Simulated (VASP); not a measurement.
# Pt (P1) in VASP: notebook

Pt is run at these levels: LDA; tasks: single point.

Program: VASP 6.6.1. These are calculated values, not measurements. Logs are shortened: lines on timing, memory, paths and dates and some standing lists are left out, and cuts for length are marked.

**1. The cell of the first run**

The typed cell holds 4 atoms: a = 2.766 Å, b = 2.381 Å, c = 10.801 Å, α = 91.28°, β = 94.80°, γ = 116.25°.

**2. Single point, LDA (atoms moved at random and the cell strained at random)**

Input file INCAR:

```
  ALGO = Normal
  EDIFF = 1E-6
  ENCUT = 500
  GGA_COMPAT = False
  ISIF = 2
  ISMEAR = 0
  LASPH = True
  LCHARG = True
  LELF = True
  LREAL = False
  LVHAR = True
  LWAVE = False
  NBANDS = 28
  NELM = 120
  PREC = Accurate
  SIGMA = 0.15
```

Input file KPOINTS:

```
k-points
0
Gamma
  12 12 4
```

Input file POSCAR:

```
Pt
1.0
    2.7566127669      0.1986193631     -0.1196003514
   -1.2062969693      2.0529118215     -0.0307220279
   -0.4132337699     -0.3611501798     10.7868783957
Pt
4
Direct
    0.6354342666      0.2680341241      0.3800404941
    0.6981773370      0.3834664160      0.8711156738
    0.3671538766      0.6993183782      0.1076621119
    0.2992345197      0.6491810818      0.6411817202
```

Potentials or basis: VASP PAW LDA potentials, release 64 (Pt).

Command:

```
> cat potpaw_LDA.64/Pt/POTCAR > POTCAR
> mpirun -np 1 vasp_std > vasp.out
```

OUTCAR:

```text
EDIFF = 1E-6
   ENCUT = 500
   ISIF = 2
   ISMEAR = 0
   LASPH = True
   LREAL = False
   NELM = 120
   PREC = Accurate

 ion  position               nearest neighbor table
   1  0.635  0.268  0.380-   3 3.10   4 3.11   4 3.23   3 3.27   4 3.27
   2  0.698  0.383  0.871-   4 2.83   4 2.84   3 2.90   3 2.97   4 3.03   3 3.05
   3  0.367  0.699  0.108-   2 2.90   2 2.97   2 3.05   1 3.10   1 3.27
   4  0.299  0.649  0.641-   2 2.83   2 2.84   2 3.03   1 3.11   1 3.23   1 3.27

  LATTYP: Found a triclinic cell.
 ALAT       =     2.3812902318
 B/A-ratio  =     1.1617002994
 C/A-ratio  =     4.6663888036
 COS(alpha) =     0.0134321355
 COS(beta)  =     0.2360029635
 COS(gamma) =     0.4423352929

  Lattice vectors:

 A1 = (   1.2062969693,  -2.0529118215,   0.0307220279)
 A2 = (   2.7566127669,   0.1986193631,  -0.1196003514)
 A3 = (   0.7930631994,  -2.4140620013,  10.8176004236)

Analysis of symmetry for initial positions (statically):
=====================================================================
 Subroutine PRICEL returns:
 Original cell was already a primitive cell.

 Routine SETGRP: Setting up the symmetry group for a
 triclinic supercell.

 Subroutine GETGRP returns: Found  1 space group operations
 (whereof  1 operations were pure point group operations)
 out of a pool of  2 trial point group operations.

The static configuration has the point symmetry C_1 .

Analysis of symmetry for dynamics (positions and initial velocities):
=====================================================================
 Subroutine PRICEL returns:
 Original cell was already a primitive cell.

 Routine SETGRP: Setting up the symmetry group for a
 triclinic supercell.

 Subroutine GETGRP returns: Found  1 space group operations
 (whereof  1 operations were pure point group operations)
 out of a pool of  2 trial point group operations.

The dynamic configuration has the point symmetry C_1 .

 Subroutine INISYM returns: Found  1 space group operations
 (whereof  1 operations are pure point group operations),
 and found     1 'primitive' translations

----------------------------------------------------------------------------------------

                                     Primitive cell

  volume of cell :      63.4467

  direct lattice vectors                    reciprocal lattice vectors
     2.756612767  0.198619363 -0.119600351     0.348850634  0.205288502  0.020237258
    -1.206296969  2.052911821 -0.030722028    -0.033087455  0.467886158  0.014397522
    -0.413233770 -0.361150180 10.786878396     0.003773672  0.003608735  0.092970614

  length of vectors
     2.766345575  2.381290232 10.800830391     0.405277288  0.469275532  0.093117123

  position of ions in fractional coordinates (direct lattice)
     0.635434267  0.268034124  0.380040494
     0.698177337  0.383466416  0.871115674
     0.367153877  0.699318378  0.107662112
     0.299234520  0.649181082  0.641181720

  ion indices of the primitive-cell ions
   primitive index   ion index
                 1           1
                 2           2
                 3           3
                 4           4

----------------------------------------------------------------------------------------

 KPOINTS: k-points

Automatic generation of k-mesh.
 Grid dimensions read from file:
 generate k-points for:   12   12    4

 Generating k-lattice:

  Cartesian coordinates                     Fractional coordinates (reciprocal lattice)
     0.029070886  0.017107375  0.001686438     0.083333333 -0.000000000  0.000000000
    -0.002757288  0.038990513  0.001199793    -0.000000000  0.083333333 -0.000000000
     0.000943418  0.000902184  0.023242653     0.000000000  0.000000000  0.250000000

  Length of vectors
     0.033773107  0.039106294  0.023279281

  Shift w.r.t. Gamma in fractional coordinates (k-lattice)
     0.000000000  0.000000000  0.000000000

 Subroutine IBZKPT returns following result:
 ===========================================

 Found    292 irreducible k-points:

 Following reciprocal coordinates:
            Coordinates               Weight
  0.000000  0.000000  0.000000      1.000000
  0.083333  0.000000  0.000000      2.000000
  0.166667  0.000000 -0.000000      2.000000
  0.250000 -0.000000 -0.000000      2.000000
  0.333333 -0.000000  0.000000      2.000000
  0.416667  0.000000  0.000000      2.000000
[... 16 lines left out ...]
  0.250000  0.166667 -0.000000      2.000000
  0.333333  0.166667 -0.000000      2.000000
 [... further k-points ...]
   k-points           NKPTS =    292   k-points in BZ     NKDIM =    292   number of bands    NBANDS=     28
   number of dos      NEDOS =    301   number of ions     NIONS =      4
   total plane-waves  NPLWV =  28800
   dimension x,y,z NGX =    20 NGY =   18 NGZ =   80
   dimension x,y,z NGXF=    40 NGYF=   36 NGZF=  160
   ions per type =               4
   NGX,Y,Z   is equivalent  to a cutoff of  12.02, 12.57, 12.31 a.u.
   NGXF,Y,Z  is equivalent  to a cutoff of  24.04, 25.13, 24.63 a.u.
 SYSTEM =  unknown system
   PREC   = accura    normal or accurate (medium, high low for compatibility)
   ISTART =      0    job   : 0-new  1-cont  2-samecut
   ICHARG =      2    charge: 1-file 2-atom 10-const
   ISPIN  =      1    spin polarized calculation?
   LNONCOLLINEAR =      F non collinear calculations
   LSORBIT =      F    spin-orbit coupling
   LASPH  =      T    aspherical Exc in radial PAW
   ENCUT  =  500.0 eV  36.75 Ry    6.06 a.u.   5.04  4.34 19.69*2*pi/ulx,y,z
   NELM   =    120;   NELMIN=  2; NELMDL= -5     # of ELM steps
   EDIFF  = 0.1E-05   stopping-criterion for ELM
   LREAL  =      F    real-space projection
   EDIFFG = 0.1E-04   stopping-criterion for IOM
   NSW    =      0    number of steps for IOM
   IBRION =     -1    ionic relax: 0-MD 1-quasi-New 2-CG
   NFREE  =      0    steps in history (QN), initial steepest desc. (CG)
   ISIF   =      2    stress and relaxation
   ISYM   =      2    0-nonsym 1-usesym 2-fastsym
   POTIM  = 0.5000    time-step for ionic-motion
   TEBEG  =    0.0;   TEEND  =   0.0 temperature during run
   PSTRESS=    0.0 pullay stress
   NELECT =      40.0000    total number of electrons
   NUPDOWN=      -1.0000    fix difference up-down
   EMIN   =  10.00;   EMAX   =-10.00  energy-range for DOS
   EFERMI =   0.00;   METHOD = LEGACY
   ISMEAR =     0;   SIGMA  =   0.15  broadening in eV -4-tet -1-fermi 0-gaus
   EFERMI_NEDOS =   21; number of points for ismear=-14 and -15
   IALGO  =     38    algorithm
   IMIX   =      4    mixing-type and parameters
     AMIX     =   0.40;   BMIX     =  1.00
     AMIX_MAG =   1.60;   BMIX_MAG =  1.00
  volume/ion in A,a.u.               =      15.86       107.04
  Fermi-wavevector in a.u.,A,eV,Ry     =   1.403757  2.652716 26.810729  1.970533
  Thomas-Fermi vector in A             =   2.526387
   LORBIT       =      0    0 simple, 1 ext, 2 COOP (PROOUT), +10 PAW based schemes
   GGA     = CA    functional components
   LHFCALC =     F    Hartree Fock is set to
   AEXX    =    0.0000 exact exchange contribution
   IVDW    =     0    specifies the selected vdW correction
   LEPSILON=     F    determine dielectric tensor
   LRPA    =     F    only Hartree local field effects (RPA)
 non-spin polarized calculation
 Gauss-broadening in eV      SIGMA  =   0.15
  energy-cutoff  :      500.00
  volume of cell :       63.45
 maximum number of plane-waves:      1644
   NGX = 11   NGY =  9   NGZ = 39

 number of electron      40.0000000 magnetization

 Free energy of the ion-electron system (eV)
  ---------------------------------------------------
  ext. energy  EPLUGINS =         0.00000000
  ---------------------------------------------------
  free energy    TOTEN  =       -27.31676951 eV

  energy without entropy =      -27.26270142  energy(sigma->0) =      -27.28973547

 E-fermi :  10.1575     XC(G=0): -13.2914

 val. band max:       10.1530353086   @ k =   0.3333   0.0833  -0.0000
 cond. band min:      10.1601873896   @ k =   0.1667   0.3333   0.2500
 fundamental gap:      0.0071520811
 Fermi energy:        10.1575080153

 k-point     1 :       0.0000    0.0000    0.0000
  band No.  band energies     occupation
      1       0.1830      2.00000
      2       1.3583      2.00000
      3       1.4992      2.00000
      4       2.0298      2.00000
      5       4.2883      2.00000
      6       4.5322      2.00000
[... 20 lines left out ...]
     27      18.8453      0.00000
     28      23.3115      0.00000

 k-point     2 :       0.0833    0.0000    0.0000
  band No.  band energies     occupation
      1       0.4049      2.00000
      2       1.5400      2.00000
      3       1.7104      2.00000
      4       2.1915      2.00000
      5       4.2594      2.00000
      6       4.5393      2.00000
[... 20 lines left out ...]
     27      19.0820      0.00000
     28      23.6946      0.00000

 k-point     3 :       0.1667    0.0000   -0.0000
  band No.  band energies     occupation
      1       0.9972      2.00000
      2       1.9758      2.00000
      3       2.1819      2.00000
      4       2.5187      2.00000
      5       4.2253      2.00000
      6       4.6093      2.00000
[... 20 lines left out ...]
     27      19.6986      0.00000
     28      23.7118      0.00000

 k-point     4 :       0.2500   -0.0000   -0.0000
  band No.  band energies     occupation
      1       1.6916      2.00000
      2       2.3193      2.00000
      3       2.4896      2.00000
      4       2.6983      2.00000
      5       4.3132      2.00000
      6       4.7075      2.00000
[... 20 lines left out ...]
     27      19.9970      0.00000
     28      21.3613      0.00000

 k-point     5 :       0.3333   -0.0000    0.0000
  band No.  band energies     occupation
      1       2.0793      2.00000
      2       2.3654      2.00000
      3       2.5128      2.00000
      4       2.6860      2.00000
      5       4.4130      2.00000
      6       4.5450      2.00000
[... 20 lines left out ...]
     27      18.6212      0.00000
     28      19.0374      0.00000

 k-point     6 :       0.4167    0.0000    0.0000
  band No.  band energies     occupation
      1       2.1325      2.00000
      2       2.3041      2.00000
      3       2.4573      2.00000
      4       2.6112      2.00000
      5       4.1622      2.00000
      6       4.4706      2.00000
[... 463 lines left out ...]
      5       4.9408      2.00000
      6       5.1303      2.00000
[... 20 lines left out ...]
     27      20.9790      0.00000
     28      24.6913      0.00000

 k-point    22 :       0.1667    0.1667    0.0000
  band No.  band energies     occupation
      1       2.9657      2.00000
      2       3.8513      2.00000
      3       4.1211      2.00000
      4       4.3221      2.00000
      5       4.8498      2.00000
      6       4.9026      2.00000
[... 20 lines left out ...]
     27      21.1747      0.00000
     28      21.9103      0.00000

 k-point    23 :       0.2500    0.1667   -0.0000
  band No.  band energies     occupation
      1       3.6079      2.00000
      2       3.9618      2.00000
      3       4.0922      2.00000
      4       4.3244      2.00000
      5       4.7366      2.00000
      6       4.8486      2.00000
[... 20 lines left out ...]
     27      19.3057      0.00000
     28      20.1063      0.00000

 k-point    24 :       0.3333    0.1667   -0.0000
  band No.  band energies     occupation
      1       3.6892      2.00000
      2       3.8421      2.00000
      3       4.0093      2.00000
      4       4.2241      2.00000
      5       4.6082      2.00000
      6       4.8804      2.00000
[... 20 lines left out ...]
     27      18.1516      0.00000
     28      18.6704      0.00000

 [... further k-points ...]

------------------------ aborting loop because EDIFF is reached ----------------------------------------

  FORCE on cell =-STRESS in cart. coord.  units (eV):
  Direction    XX          YY          ZZ          XY          YZ          ZX
  --------------------------------------------------------------------------------------
  -------------------------------------------------------------------------------------
  Total        2.7627439     19.7273271     -7.4830307    -14.0862566     -0.7661757     -0.2617861
  in kB       69.7657549    498.1612225   -188.9640565   -355.7109785    -19.3477310     -6.6107119
  external PRESSURE =     126.3209736 kB  Pullay stress =       0.0000000 kB

 VOLUME and BASIS-vectors are now :
 -----------------------------------------------------------------------------
  energy-cutoff  :      500.00
  volume of cell :       63.45
      direct lattice vectors                 reciprocal lattice vectors
     2.756612767  0.198619363 -0.119600351     0.348850634  0.205288502  0.020237258
    -1.206296969  2.052911821 -0.030722028    -0.033087455  0.467886158  0.014397522
    -0.413233770 -0.361150180 10.786878396     0.003773672  0.003608735  0.092970614

 POSITION                                       TOTAL-FORCE (eV/Angst)
 -----------------------------------------------------------------------------------
      1.27127      0.53921      4.01522         0.009297     -0.050785      0.007844
      1.10206      0.61129      9.30134         0.022224     -0.015978      0.233860
      0.12403      1.46968      1.09594        -0.002283      0.091965      0.289113
     -0.22319      1.16058      6.86062        -0.029238     -0.025202     -0.530818
 -----------------------------------------------------------------------------------
    total drift:                                0.000008      0.000001     -0.000066

  FREE ENERGIE OF THE ION-ELECTRON SYSTEM (eV)
  ---------------------------------------------------
  free  energy   TOTEN  =       -27.3167695134 eV

  energy  without entropy=      -27.2627014244  energy(sigma->0) =      -27.28973547
```

Wall time 13 min (1 thread of Oxide Virtual Turin-like, shared host); peak memory 0.4 GiB.

Results:

| Property | Result |
| --- | --- |
| Free energy | -27.3168 eV |
| Pressure | 12.6 GPa |
| Largest force | 0.532 eV/Å |
| Band gap on the k mesh | zero (bands 20 and 21 overlap by 2.16 eV) |

Forces in eV/Å, atoms in the order of the input:
```
Pt   0.009 -0.051  0.008
Pt   0.022 -0.016  0.234
Pt  -0.002  0.092  0.289
Pt  -0.029 -0.025 -0.531
```

Levels at points of the mesh, in eV from the Fermi level:
```tsv
k point	band 16	band 17	band 18	band 19	band 20	band 21	band 22	band 23	band 24	band 25
(0.00, 0.00, 0.00)	-1.53	-1.40	-1.15	-0.54	-0.50	-0.32	0.17	0.38	0.45	2.27
(0.50, 0.00, 0.00)	0.43	0.79	0.85	0.95	1.03	1.11	1.12	1.73	2.73	4.82
(0.00, 0.50, 0.00)	-0.55	0.75	0.85	0.99	1.10	2.37	2.82	3.57	5.07	8.53
(0.50, 0.50, 0.00)	-0.64	0.52	0.61	0.80	0.87	2.50	2.74	3.21	4.98	8.07
(0.00, 0.00, 0.50)	-1.53	-1.40	-1.09	-0.68	-0.40	-0.31	0.15	0.40	0.44	3.86
(0.50, 0.00, 0.50)	0.32	0.50	0.74	0.85	0.95	1.03	1.12	2.24	2.49	4.82
(0.00, 0.50, 0.50)	-0.62	0.74	0.86	0.95	1.08	2.38	2.66	3.99	4.75	8.73
(0.50, 0.50, 0.50)	-0.43	0.51	0.67	0.73	0.95	2.13	2.45	4.08	4.45	8.23
```

Caveat: the cell differs from its parent crystal (atoms moved at random and the cell strained at random); the stress differs along the axes, from -19 to 50 GPa; spin-orbit coupling is left out, which moves the levels of the heavy elements.

**3. Single point, LDA**

Input file INCAR:

```
SYSTEM = Pt
PREC = Accurate
ENCUT = 500
EDIFF = 1E-6
ISMEAR = 0
SIGMA = 0.15
LREAL = .FALSE.
LASPH = .TRUE.
NELM = 120
ALGO = Normal
ISIF = 2
LWAVE = .FALSE.
LCHARG = .FALSE.
NBANDS = 28
GGA_COMPAT = .FALSE.
```

Input file KPOINTS:

```
Automatic mesh
0
G
  12 12 4
  0 0 0
```

POSCAR is that of step 2.

Potentials or basis: VASP PAW LDA potentials, release 64 (Pt).

Command:

```
> cat potpaw_LDA.64/Pt/POTCAR > POTCAR
> mpirun -np 1 vasp_std > vasp.out
```

OUTCAR:

```text
SYSTEM = Pt
   PREC = Accurate
   ENCUT = 500
   EDIFF = 1E-6
   ISMEAR = 0
   LREAL = .FALSE.
   LASPH = .TRUE.
   NELM = 120
   ISIF = 2

 ion  position               nearest neighbor table
   1  0.635  0.268  0.380-   3 3.10   4 3.11   4 3.23   3 3.27   4 3.27
   2  0.698  0.383  0.871-   4 2.83   4 2.84   3 2.90   3 2.97   4 3.03   3 3.05
   3  0.367  0.699  0.108-   2 2.90   2 2.97   2 3.05   1 3.10   1 3.27
   4  0.299  0.649  0.641-   2 2.83   2 2.84   2 3.03   1 3.11   1 3.23   1 3.27

  LATTYP: Found a triclinic cell.
 ALAT       =     2.3812902318
[... 947 lines left out ...]
  --------------------------------------------------------------------------------------
  -------------------------------------------------------------------------------------
  Total        2.7627439     19.7273271     -7.4830307    -14.0862566     -0.7661757     -0.2617861
  in kB       69.7657549    498.1612225   -188.9640565   -355.7109785    -19.3477310     -6.6107119
  external PRESSURE =     126.3209736 kB  Pullay stress =       0.0000000 kB

 VOLUME and BASIS-vectors are now :
 -----------------------------------------------------------------------------
  energy-cutoff  :      500.00
  volume of cell :       63.45
      direct lattice vectors                 reciprocal lattice vectors
     2.756612767  0.198619363 -0.119600351     0.348850634  0.205288502  0.020237258
    -1.206296969  2.052911821 -0.030722028    -0.033087455  0.467886158  0.014397522
    -0.413233770 -0.361150180 10.786878396     0.003773672  0.003608735  0.092970614

 POSITION                                       TOTAL-FORCE (eV/Angst)
 -----------------------------------------------------------------------------------
      1.27127      0.53921      4.01522         0.009297     -0.050785      0.007844
      1.10206      0.61129      9.30134         0.022224     -0.015978      0.233860
      0.12403      1.46968      1.09594        -0.002283      0.091965      0.289113
     -0.22319      1.16058      6.86062        -0.029238     -0.025202     -0.530818
 -----------------------------------------------------------------------------------
    total drift:                                0.000008      0.000001     -0.000066

  FREE ENERGIE OF THE ION-ELECTRON SYSTEM (eV)
  ---------------------------------------------------
  free  energy   TOTEN  =       -27.3167695134 eV

  energy  without entropy=      -27.2627014244  energy(sigma->0) =      -27.28973547
```

OSZICAR:

```text
N       E                     dE             d eps       ncg     rms          rms(c)
DAV:   1     0.236296450315E+03    0.23630E+03   -0.20224E+04 16352   0.134E+03
DAV:   2    -0.218236533711E+02   -0.25812E+03   -0.24674E+03 18168   0.301E+02
DAV:   3    -0.289091876967E+02   -0.70855E+01   -0.69460E+01 18572   0.489E+01
DAV:   4    -0.289660233458E+02   -0.56836E-01   -0.56770E-01 18144   0.449E+00
DAV:   5    -0.289666955525E+02   -0.67221E-03   -0.67218E-03 18120   0.529E-01    0.278E+01
DAV:   6    -0.275890283420E+02    0.13777E+01   -0.36540E+00 18400   0.123E+01    0.157E+01
DAV:   7    -0.304435518358E+02   -0.28545E+01   -0.25187E+01 17768   0.276E+01    0.182E+01
DAV:   8    -0.276598697444E+02    0.27837E+01   -0.14407E+01 18076   0.197E+01    0.646E+00
DAV:   9    -0.273867793784E+02    0.27309E+00   -0.37412E+00 17980   0.101E+01    0.350E+00
DAV:  10    -0.273858769169E+02    0.90246E-03   -0.54729E-01 18324   0.430E+00    0.315E+00
DAV:  11    -0.273412583479E+02    0.44619E-01   -0.28925E-01 17928   0.317E+00    0.186E+00
DAV:  12    -0.273182362674E+02    0.23022E-01   -0.22526E-01 17960   0.233E+00    0.519E-01
DAV:  13    -0.273175400293E+02    0.69624E-03   -0.34273E-03 17576   0.354E-01    0.349E-01
DAV:  14    -0.273173408846E+02    0.19914E-03   -0.19273E-04 18392   0.799E-02    0.266E-01
DAV:  15    -0.273168266652E+02    0.51422E-03   -0.16693E-03 17924   0.203E-01    0.749E-02
DAV:  16    -0.273167779401E+02    0.48725E-04   -0.14793E-04 18584   0.629E-02    0.377E-02
DAV:  17    -0.273167697704E+02    0.81697E-05   -0.33255E-05 16548   0.272E-02    0.121E-02
DAV:  18    -0.273167695134E+02    0.25699E-06   -0.15347E-06 10632   0.720E-03
   1 F= -.27316770E+02 E0= -.27289735E+02  d E =-.540681E-01
```

stdout:

```text
POSCAR found type information on POSCAR Pt
 POSCAR found :  1 types and       4 ions
 scaLAPACK will be used
 LDA part: xc-table for (Slater(with rela. corr.)+CA(PZ))
 , standard interpolation
 POSCAR, INCAR and KPOINTS ok, starting setup
 FFT: planning ... GRIDC
 FFT: planning ... GRID_SOFT
 FFT: planning ... GRID
 WAVECAR not read
 entering main loop
```

Wall time 11 min (1 thread of Oxide Virtual Turin-like, shared host); peak memory 0.39 GiB.

Results:

```yaml
Free_energy: -27.3168 eV
Pressure: 12.6 GPa
Largest_force: 0.532 eV/Å
Band_gap_on_the_k_mesh: zero (bands 20 and 21 overlap by 2.16 eV)
```

Forces on the atoms (eV/Å):
```
Pt   0.009 -0.051  0.008
Pt   0.022 -0.016  0.234
Pt  -0.002  0.092  0.289
Pt  -0.029 -0.025 -0.531
```

Caveat: the stress differs along the axes, from -19 to 50 GPa; spin-orbit coupling is left out, which moves the levels of the heavy elements.
